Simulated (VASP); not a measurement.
Write the native input for VASP 6.6.1 that does the following.

| Property | Result |
| --- | --- |
| Task | single point |
| Functional | LDA |
| Potentials or basis | VASP PAW LDA potentials, release 64 (Ag) |
| Cutoff | 500 eV |
| k mesh | 19 × 19 × 19 |
| Occupations | fermi-dirac, width 0.05 eV |
| Spin | no spin polarisation |
| Dipole correction | no |
| Further INCAR settings | ALGO = Normal; EDIFF = 1e-06; NBANDS = 12 |

The structure of Ag lies in POSCAR:

```
Ag
1.0
    0.0000000000      2.0000103124      2.0000103124
    2.0000103124      0.0000000000      2.0000103124
    2.0000103124      2.0000103124      0.0000000000
Ag
1
Direct
    0.0000000000      0.0000000000      0.0000000000
```

These files were run (other wordings do the same):

INCAR

```
SYSTEM = Ag
  PREC = Accurate
  ENCUT = 500
  EDIFF = 1E-6
  ISMEAR = -1
  SIGMA = 0.05
  LREAL = .FALSE.
  LASPH = .TRUE.
  NELM = 120
  ALGO = Normal
  ISIF = 2
  LWAVE = .FALSE.
  LCHARG = .FALSE.
  NBANDS = 12
  GGA_COMPAT = .FALSE.
```

KPOINTS

```
regular mesh
0
G
  19 19 19
  0 0 0
```

Potentials or basis: VASP PAW LDA potentials, release 64 (Ag).

Run with:

```bash
$ cat potpaw_LDA.64/Ag/POTCAR > POTCAR
$ mpirun -np 1 vasp_std > vasp.out
```

Results of the run:

* Pressure: 0.2 GPa
* Band gap on the k mesh: zero (an odd number of electrons rules out a gap without spin polarisation)

Run time: 15 s on 1 thread of Intel(R) Xeon(R) Processor (Emerald Rapids), on a shared host, peak memory 0.16 GiB.
